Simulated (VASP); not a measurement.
# Bi (Fm-3m) in VASP: further runs, part 2 of 2

VASP 6.6.1. The steps go on from the part before.

## 3. Relaxation of cell and atoms, PBE

This run uses another cell than the first one, of 21.69 Å³/atom, 0.649 times its volume.

INCAR reads:

```
PREC = Accurate ; ENCUT = 600
EDIFF = 1E-6 ; ISMEAR = -1
SIGMA = 0.05 ; LREAL = F
LASPH = T ; NELM = 60
ALGO = Normal ; ISIF = 3
LWAVE = F ; LCHARG = F
GGA = PE ; IBRION = 2
NSW = 100 ; EDIFFG = -0.005
```

KPOINTS reads:

```
regular mesh
0
Gamma
  16 16 16
```

POSCAR reads:

```
Bi
1.0
    0.0000000000      2.2133533911      2.2133533911
    2.2133533911      0.0000000000      2.2133533911
    2.2133533911      2.2133533911      0.0000000000
Bi
1
Direct
    0.0000000000      0.0000000000      0.0000000000
```

Potentials or basis: VASP PAW PBE potentials, release 64 (Bi_d).

Command:

```sh
$ cat potpaw_PBE.64/Bi_d/POTCAR > POTCAR
$ mpirun -np 1 vasp_std > vasp.out
```

OUTCAR:

```text
PREC = Accurate
   ENCUT = 600
   EDIFF = 1E-6
   ISMEAR = -1
   LREAL = F
   LASPH = T
   NELM = 60
   ISIF = 3
   GGA = PE
   IBRION = 2
   NSW = 100
   EDIFFG = -0.005

 ion  position               nearest neighbor table
   1  0.000  0.000  0.000-

  LATTYP: Found a face centered cubic cell.
 ALAT       =     4.4267067822

  Lattice vectors:

 A1 = (   0.0000000000,   2.2133533911,   2.2133533911)
 A2 = (   2.2133533911,   0.0000000000,   2.2133533911)
 A3 = (   2.2133533911,   2.2133533911,   0.0000000000)

Analysis of symmetry for initial positions (statically):
=====================================================================
 Subroutine PRICEL returns:
 Original cell was already a primitive cell.

 Routine SETGRP: Setting up the symmetry group for a
 face centered cubic supercell.

 Subroutine GETGRP returns: Found 48 space group operations
 (whereof 48 operations were pure point group operations)
 out of a pool of 48 trial point group operations.

The static configuration has the point symmetry O_h .

Analysis of symmetry for dynamics (positions and initial velocities):
=====================================================================
 Subroutine PRICEL returns:
 Original cell was already a primitive cell.

[... 138 lines left out ...]
  energy-cutoff  :      600.00
  volume of cell :       21.69
 maximum number of plane-waves:       742
 NGX is ok and might be reduce to    28
   NGX = 13   NGY = 13   NGZ = 13

--------------------------------------- Ionic step        1  -------------------------------------------

 number of electron      14.9999998 magnetization

 Free energy of the ion-electron system (eV)
  ---------------------------------------------------
  ext. energy  EPLUGINS =         0.00000000
  ---------------------------------------------------
  free energy    TOTEN  =        -2.65017690 eV

  energy without entropy =       -2.64420016  energy(sigma->0) =       -2.64718853

 E-fermi :  13.3714     XC(G=0): -12.1434

 val. band max:       13.3620677180   @ k =  -0.4375   0.4375   0.0625
 cond. band min:      13.4192779638   @ k =   0.4375   0.2500   0.1250
 fundamental gap:      0.0572102458
 Fermi energy:        13.3713867274
[... 779 lines left out ...]
  FREE ENERGIE OF THE ION-ELECTRON SYSTEM (eV)
  ---------------------------------------------------
  free  energy   TOTEN  =        -3.6993839489 eV

  energy  without entropy=       -3.6919338842  energy(sigma->0) =       -3.69565892

[... ionic steps 4 to 21 ...]

--------------------------------------- Ionic step       22  -------------------------------------------

 number of electron      15.0000001 magnetization

------------------------ aborting loop because EDIFF is reached ----------------------------------------
[... 65 lines left out ...]
--------------------------------------- Ionic step       24  -------------------------------------------

 number of electron      15.0000001 magnetization

 Free energy of the ion-electron system (eV)
  ---------------------------------------------------
  ext. energy  EPLUGINS =         0.00000000
  ---------------------------------------------------
  free energy    TOTEN  =        -3.70159316 eV

  energy without entropy =       -3.69394558  energy(sigma->0) =       -3.69776937

 E-fermi :   7.7825     XC(G=0): -10.1991

 val. band max:        7.7670826388   @ k =   0.4375   0.3125   0.1250
 cond. band min:       7.7952514479   @ k =  -0.4375   0.5000   0.0625
 fundamental gap:      0.0281688091
 Fermi energy:         7.7824576485
[... 364 lines left out ...]
  FREE ENERGIE OF THE ION-ELECTRON SYSTEM (eV)
  ---------------------------------------------------
  free  energy   TOTEN  =        -3.7015931555 eV

  energy  without entropy=       -3.6939455813  energy(sigma->0) =       -3.69776937

 reached required accuracy - stopping structural energy minimisation
```

OSZICAR:

```text
N       E                     dE             d eps       ncg     rms          rms(c)
DAV:   1     0.109073341081E+03    0.10907E+03   -0.89458E+03  3217   0.195E+03
DAV:   2     0.225129434118E+01   -0.10682E+03   -0.10396E+03  3274   0.384E+02
[... 152 lines left out ...]
  23 F= -.37015961E+01 E0= -.36977744E+01  d E =-.177484E-03
       N       E                     dE             d eps       ncg     rms          rms(c)
DAV:   1    -0.370164031021E+01   -0.45061E-04   -0.12501E-03  3760   0.717E-01    0.356E-02
DAV:   2    -0.370159976888E+01    0.40541E-04   -0.67393E-05  3649   0.168E-01    0.142E-02
DAV:   3    -0.370159280385E+01    0.69650E-05   -0.29400E-05  4784   0.103E-01    0.131E-03
DAV:   4    -0.370159315554E+01   -0.35169E-06   -0.29220E-07  1613   0.705E-03
  24 F= -.37015932E+01 E0= -.36977694E+01  d E =-.174547E-03
```

CONTCAR:

```text
Bi
   1.00000000000000
    -0.0000000000000001    2.5135493785609029    2.5135493785609029
     2.5135493785609029   -0.0000000000000001    2.5135493785609029
     2.5135493785609029    2.5135493785609029   -0.0000000000000001
  Bi
     1
Direct
     0.0000000000000000    0.0000000000000000    0.0000000000000000

  0.00000000E+00  0.00000000E+00  0.00000000E+00
```

It took 3.1 min on 1 thread of Intel Xeon 6975P-C (Granite Rapids), shared host; peak memory 0.19 GiB.

What came out:

| Quantity | Value |
| --- | --- |
| Free energy | -3.7016 eV |
| Relaxed volume | 31.76 Å³/atom |
| Relaxed cell | a = 3.555 Å, b = 3.555 Å, c = 3.555 Å, α = 60.00°, β = 60.00°, γ = 60.00° |
| Space group after relaxing (to 0.05 Å) | Fm-3m (No. 225) |
| Energy gained by relaxing | 1051.4 meV/atom |
| Ionic steps | 24 |
| Pressure after relaxing | 0.0 GPa |

The path:
```tsv
step	energy change (eV)	largest force (eV/Å)	pressure (GPa)	volume (Å³)
1	0.0000	0.0000	47.74	21.69
2	-0.3812	0.0000	-8.47	48.94
3	-1.0492	0.0000	-1.06	32.47
4	-1.0510	0.0000	-0.43	32.08
5	-1.0514	0.0000	-0.03	31.82
6	-1.0512	0.0000	0.34	31.59
7	-1.0512	0.0000	0.32	31.59
8	-1.0512	0.0000	0.33	31.60
9	-1.0512	0.0000	0.31	31.60
10	-1.0512	0.0000	0.31	31.60
11	-1.0512	0.0000	0.31	31.60
12	-1.0512	0.0000	0.32	31.60
13	-1.0512	0.0000	0.33	31.61
14	-1.0512	0.0000	0.35	31.61
15	-1.0513	0.0000	0.31	31.61
16	-1.0513	0.0000	0.31	31.62
17	-1.0513	0.0000	0.30	31.64
18	-1.0514	0.0000	0.29	31.67
19	-1.0514	0.0000	0.25	31.74
20	-1.0514	0.0000	-0.18	31.89
21	-1.0514	0.0000	-0.05	31.83
22	-1.0514	0.0000	-0.08	31.81
23	-1.0514	0.0000	-0.06	31.78
24	-1.0514	0.0000	0.01	31.76
```

Final structure:
```
Bi
1.0
     0.00000    2.51355    2.51355
     2.51355    0.00000    2.51355
     2.51355    2.51355    0.00000
Bi
1
Cartesian
  0.0000 0.0000 0.0000
```

Caveat: the volume moved by over 15 % at a fixed basis, so the end points are rough; spin-orbit coupling is left out, which moves the levels of the heavy elements.
